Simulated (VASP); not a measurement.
# Al3Bi2O (P3m1) in VASP: single point with PBE

Aim: the single point of Al3Bi2O with PBE.

Program: VASP 6.6.1. These are calculated values, not measurements. Logs are shortened: lines on timing, memory, paths and dates and some standing lists are left out, and cuts for length are marked.

## 1. The cell of the first run

It takes space group P3m1 (No. 156, trigonal). Conventional cell: a = 4.389 Å, b = 4.389 Å, c = 8.416 Å, α = 90.00°, β = 90.00°, γ = 120.00°. Within 3.9 Å of Al (site symmetry 3m) lie 6 Bi at 2.98 to 3.23 Å and 1 Al at 3.03 Å and 3 O at 3.56 Å. Within 3.9 Å of Al (site symmetry 3m) lie 4 Al at 2.77 to 3.03 Å and 3 Bi at 2.93 Å and 3 O at 3.84 Å. Within 2.4 Å of Al (site symmetry 3m) lie 1 O at 1.77 Å. Bi (site symmetry 3m) has 3 O at 2.58 Å and 6 Al at 3.23 to 3.39 Å within 3.4 Å. Within 3.9 Å of Bi (site symmetry 3m) lie 9 Al at 2.93 to 3.62 Å and 1 Bi at 3.57 Å. O (site symmetry 3m) has 1 Al at 1.77 Å within 2.4 Å.

The cell was generated, and may not be a known phase.

## 2. Single point, PBE

Input file INCAR:

```
PREC = Accurate
ENCUT = 520
EDIFF = 1E-7
ISMEAR = 0
SIGMA = 0.2
LREAL = F
LASPH = T
NELM = 60
ALGO = Normal
ISIF = 2
LWAVE = F
LCHARG = T
GGA = PE
LELF = T
LVHAR = T
NBANDS = 32
```

Input file KPOINTS:

```
Automatic mesh
0
Gamma
  4 4 3
```

Input file POSCAR:

```
Al3Bi2O
1.0
    4.3892270757      0.0000000000      0.0000000000
   -2.1946135379      3.8011821506      0.0000000000
    0.0000000000      0.0000000000      8.4160696648
Al Bi O
3 2 1
Direct
    0.6666666667      0.3333333333      0.4173293896
    0.6666666667      0.3333333333      0.0571434163
    0.0000000000      0.0000000000      0.9241943196
    0.3333333333      0.6666666667      0.6557661384
    0.3333333333      0.6666666667      0.2319200779
    0.0000000000      0.0000000000      0.7136466882
```

Potentials or basis: VASP PAW PBE potentials, release 64 (Al, Bi_d, O).

Command:

```sh
> cat potpaw_PBE.64/Al/POTCAR potpaw_PBE.64/Bi_d/POTCAR potpaw_PBE.64/O/POTCAR > POTCAR
> mpirun -np 1 vasp_std > vasp.out
```

OUTCAR:

```text
PREC = Accurate
   ENCUT = 520
   EDIFF = 1E-7
   ISMEAR = 0
   LREAL = F
   LASPH = T
   NELM = 60
   ISIF = 2
   GGA = PE

 ion  position               nearest neighbor table
   1  0.667  0.333  0.417-   5 2.98   5 2.98   5 2.98   2 3.03   4 3.23   4 3.23   4 3.23
   2  0.667  0.333  0.057-   3 2.77   3 2.77   3 2.77   5 2.93   5 2.93   5 2.93   1 3.03
   3  0.000  0.000  0.924-   6 1.77   2 2.77   2 2.77   2 2.77   4 3.39   4 3.39   4 3.39   5 3.62
                             5 3.62   5 3.62
   4  0.333  0.667  0.656-   6 2.58   6 2.58   6 2.58   1 3.23   1 3.23   1 3.23   3 3.39   3 3.39
                             3 3.39   5 3.57
   5  0.333  0.667  0.232-   2 2.93   2 2.93   2 2.93   1 2.98   1 2.98   1 2.98   4 3.57   3 3.62
                             3 3.62   3 3.62
   6  0.000  0.000  0.714-   3 1.77   4 2.58   4 2.58   4 2.58

  LATTYP: Found a hexagonal cell.
 ALAT       =     4.3892270757
 C/A-ratio  =     1.9174377447

  Lattice vectors:

 A1 = (   4.3892270757,   0.0000000000,   0.0000000000)
 A2 = (  -2.1946135379,   3.8011821506,   0.0000000000)
 A3 = (   0.0000000000,   0.0000000000,   8.4160696648)

Analysis of symmetry for initial positions (statically):
=====================================================================
 Subroutine PRICEL returns:
 Original cell was already a primitive cell.

 Routine SETGRP: Setting up the symmetry group for a
 hexagonal supercell.

 Subroutine GETGRP returns: Found  6 space group operations
 (whereof  6 operations were pure point group operations)
 out of a pool of 24 trial point group operations.

The static configuration has the point symmetry C_3v.

Analysis of symmetry for dynamics (positions and initial velocities):
=====================================================================
 Subroutine PRICEL returns:
 Original cell was already a primitive cell.

 Routine SETGRP: Setting up the symmetry group for a
 hexagonal supercell.

 Subroutine GETGRP returns: Found  6 space group operations
 (whereof  6 operations were pure point group operations)
 out of a pool of 24 trial point group operations.

The dynamic configuration has the point symmetry C_3v.

 Subroutine INISYM returns: Found  6 space group operations
 (whereof  6 operations are pure point group operations),
 and found     1 'primitive' translations

----------------------------------------------------------------------------------------

                                     Primitive cell

  volume of cell :     140.4158

  direct lattice vectors                    reciprocal lattice vectors
     4.389227076  0.000000000  0.000000000     0.227830546  0.131538027  0.000000000
    -2.194613538  3.801182151  0.000000000     0.000000000  0.263076054  0.000000000
     0.000000000  0.000000000  8.416069665     0.000000000  0.000000000  0.118820309

  length of vectors
     4.389227076  4.389227076  8.416069665     0.263076054  0.263076054  0.118820309

  position of ions in fractional coordinates (direct lattice)
     0.666666667  0.333333333  0.417329390
     0.666666667  0.333333333  0.057143416
     0.000000000  0.000000000  0.924194320
     0.333333333  0.666666667  0.655766138
     0.333333333  0.666666667  0.231920078
     0.000000000  0.000000000  0.713646688

  ion indices of the primitive-cell ions
   primitive index   ion index
                 1           1
                 2           2
                 3           3
                 4           4
                 5           5
                 6           6

----------------------------------------------------------------------------------------

 KPOINTS: Automatic mesh

Automatic generation of k-mesh.
 Grid dimensions read from file:
 generate k-points for:    4    4    3

 Generating k-lattice:

  Cartesian coordinates                     Fractional coordinates (reciprocal lattice)
     0.056957636  0.032884507  0.000000000     0.250000000  0.000000000  0.000000000
     0.000000000  0.065769013  0.000000000     0.000000000  0.250000000  0.000000000
     0.000000000  0.000000000  0.039606770     0.000000000  0.000000000  0.333333333

  Length of vectors
     0.065769013  0.065769013  0.039606770

  Shift w.r.t. Gamma in fractional coordinates (k-lattice)
     0.000000000  0.000000000  0.000000000

 Subroutine IBZKPT returns following result:
 ===========================================

 Found      9 irreducible k-points:

 Following reciprocal coordinates:
            Coordinates               Weight
  0.000000  0.000000  0.000000      1.000000
  0.250000  0.000000  0.000000      6.000000
  0.500000  0.000000  0.000000      3.000000
  0.250000  0.250000  0.000000      6.000000
  0.000000  0.000000  0.333333      2.000000
  0.250000  0.000000  0.333333      6.000000
  0.000000  0.250000  0.333333      6.000000
  0.500000  0.000000  0.333333      6.000000
  0.250000  0.250000  0.333333     12.000000
   k-points           NKPTS =      9   k-points in BZ     NKDIM =      9   number of bands    NBANDS=     32
   number of dos      NEDOS =    301   number of ions     NIONS =      6
   total plane-waves  NPLWV =  82944
   dimension x,y,z NGX =    36 NGY =   36 NGZ =   64
   dimension x,y,z NGXF=    72 NGYF=   72 NGZF=  128
   ions per type =               3   2   1
   NGX,Y,Z   is equivalent  to a cutoff of  13.64, 13.64, 12.64 a.u.
   NGXF,Y,Z  is equivalent  to a cutoff of  27.27, 27.27, 25.28 a.u.
 SYSTEM =  unknown system
   PREC   = accura    normal or accurate (medium, high low for compatibility)
   ISTART =      0    job   : 0-new  1-cont  2-samecut
   ICHARG =      2    charge: 1-file 2-atom 10-const
   ISPIN  =      1    spin polarized calculation?
   LNONCOLLINEAR =      F non collinear calculations
   LSORBIT =      F    spin-orbit coupling
   LASPH  =      T    aspherical Exc in radial PAW
   ENCUT  =  520.0 eV  38.22 Ry    6.18 a.u.   8.16  8.16 15.65*2*pi/ulx,y,z
   NELM   =     60;   NELMIN=  2; NELMDL= -5     # of ELM steps
   EDIFF  = 0.1E-06   stopping-criterion for ELM
   LREAL  =      F    real-space projection
   EDIFFG = 0.1E-05   stopping-criterion for IOM
   NSW    =      0    number of steps for IOM
   IBRION =     -1    ionic relax: 0-MD 1-quasi-New 2-CG
   NFREE  =      0    steps in history (QN), initial steepest desc. (CG)
   ISIF   =      2    stress and relaxation
   ISYM   =      2    0-nonsym 1-usesym 2-fastsym
   POTIM  = 0.5000    time-step for ionic-motion
   TEBEG  =    0.0;   TEEND  =   0.0 temperature during run
   PSTRESS=    0.0 pullay stress
   NELECT =      45.0000    total number of electrons
   NUPDOWN=      -1.0000    fix difference up-down
   EMIN   =  10.00;   EMAX   =-10.00  energy-range for DOS
   EFERMI =   0.00;   METHOD = LEGACY
   ISMEAR =     0;   SIGMA  =   0.20  broadening in eV -4-tet -1-fermi 0-gaus
   EFERMI_NEDOS =   21; number of points for ismear=-14 and -15
   IALGO  =     38    algorithm
   IMIX   =      4    mixing-type and parameters
     AMIX     =   0.40;   BMIX     =  1.00
     AMIX_MAG =   1.60;   BMIX_MAG =  1.00
  volume/ion in A,a.u.               =      23.40       157.93
  Fermi-wavevector in a.u.,A,eV,Ry     =   1.120315  2.117089 17.076763  1.255107
  Thomas-Fermi vector in A             =   2.256961
   LORBIT       =      0    0 simple, 1 ext, 2 COOP (PROOUT), +10 PAW based schemes
   GGA     = PE    functional components
   LHFCALC =     F    Hartree Fock is set to
   AEXX    =    0.0000 exact exchange contribution
   IVDW    =     0    specifies the selected vdW correction
   LEPSILON=     F    determine dielectric tensor
   LRPA    =     F    only Hartree local field effects (RPA)
 non-spin polarized calculation
 Gauss-broadening in eV      SIGMA  =   0.20
  energy-cutoff  :      520.00
  volume of cell :      140.42
 maximum number of plane-waves:      3796
 NGX is ok and might be reduce to    36

 number of electron      44.9999996 magnetization

 Free energy of the ion-electron system (eV)
  ---------------------------------------------------
  ext. energy  EPLUGINS =         0.00000000
  ---------------------------------------------------
  free energy    TOTEN  =       -24.80331418 eV

  energy without entropy =      -24.76841216  energy(sigma->0) =      -24.78586317

 E-fermi :   6.1319     XC(G=0):  -9.5071

 val. band max:        6.0595433554   @ k =   0.2500   0.0000   0.0000
 cond. band min:       6.3753087111   @ k =   0.5000   0.0000   0.0000
 fundamental gap:      0.3157653556
 Fermi energy:         6.1318917556

 k-point     1 :       0.0000    0.0000    0.0000
  band No.  band energies     occupation
      1     -17.3583      2.00000
      2     -17.3583      2.00000
      3     -17.2802      2.00000
      4     -17.2802      2.00000
      5     -17.2660      2.00000
      6     -16.7652      2.00000
[... 24 lines left out ...]
     31      10.1831      0.00000
     32      10.1831      0.00000

 k-point     2 :       0.2500    0.0000    0.0000
  band No.  band energies     occupation
      1     -17.3699      2.00000
      2     -17.3505      2.00000
      3     -17.2852      2.00000
      4     -17.2810      2.00000
      5     -17.2546      2.00000
      6     -16.7691      2.00000
[... 24 lines left out ...]
     31      11.0086      0.00000
     32      11.3980      0.00000
[... 208 lines left out ...]
     31      11.9822      0.00000
     32      12.3989      0.00000

 k-point     9 :       0.2500    0.2500    0.3333
  band No.  band energies     occupation
      1     -17.3762      2.00000
      2     -17.3470      2.00000
      3     -17.2876      2.00000
      4     -17.2833      2.00000
      5     -17.2453      2.00000
      6     -16.7716      2.00000
[... 24 lines left out ...]
     31      11.5579      0.00000
     32      11.9652      0.00000

------------------------ aborting loop because EDIFF is reached ----------------------------------------

  FORCE on cell =-STRESS in cart. coord.  units (eV):
  Direction    XX          YY          ZZ          XY          YZ          ZX
  --------------------------------------------------------------------------------------
  -------------------------------------------------------------------------------------
  Total       -0.2092672     -0.2092672      0.0351210      0.0000000      0.0000000      0.0000000
  in kB       -2.3877874     -2.3877874      0.4007392      0.0000000      0.0000000      0.0000000
  external PRESSURE =      -1.4582786 kB  Pullay stress =       0.0000000 kB

 VOLUME and BASIS-vectors are now :
 -----------------------------------------------------------------------------
  energy-cutoff  :      520.00
  volume of cell :      140.42
      direct lattice vectors                 reciprocal lattice vectors
     4.389227076  0.000000000  0.000000000     0.227830546  0.131538027  0.000000000
    -2.194613538  3.801182151  0.000000000     0.000000000  0.263076054  0.000000000
     0.000000000  0.000000000  8.416069665     0.000000000  0.000000000  0.118820309

 POSITION                                       TOTAL-FORCE (eV/Angst)
 -----------------------------------------------------------------------------------
      2.19461      1.26706      3.51227         0.000000      0.000000     -0.042538
      2.19461      1.26706      0.48092         0.000000      0.000000     -0.002951
      0.00000      0.00000      7.77808         0.000000      0.000000     -0.004667
     -0.00000      2.53412      5.51897         0.000000      0.000000      0.031810
     -0.00000      2.53412      1.95186        -0.000000      0.000000      0.038001
      0.00000      0.00000      6.00610         0.000000     -0.000000     -0.019656
 -----------------------------------------------------------------------------------
    total drift:                                0.000000     -0.000000      0.000125

  FREE ENERGIE OF THE ION-ELECTRON SYSTEM (eV)
  ---------------------------------------------------
  free  energy   TOTEN  =       -24.8033141783 eV

  energy  without entropy=      -24.7684121599  energy(sigma->0) =      -24.78586317
```

Wall time 38 s (1 thread of Intel Xeon 6975P-C (Granite Rapids), shared host); peak memory 0.27 GiB.

What came out:

```yaml
Free_energy: -24.8033 eV
Pressure: -0.1 GPa
Largest_force: 0.043 eV/Å
Band_gap_on_the_k_mesh: zero (an odd number of electrons rules out a gap without spin polarisation)
```

Forces on the atoms (eV/Å):
```
Al   0.000  0.000 -0.043
Al   0.000  0.000 -0.003
Al   0.000  0.000 -0.005
Bi   0.000  0.000  0.032
Bi   0.000  0.000  0.038
O    0.000  0.000 -0.020
```

Stress tensor (GPa, compression positive):
```
-0.24  0.00  0.00
 0.00 -0.24  0.00
 0.00  0.00  0.04
```

Caveat: the k points lie up to 0.41 Å⁻¹ apart, too coarse for converged energies and pressures of a metal; spin-orbit coupling is left out, which moves the levels of the heavy elements.

The gap in the log of VASP goes by the Fermi energy; the results here count the filled bands.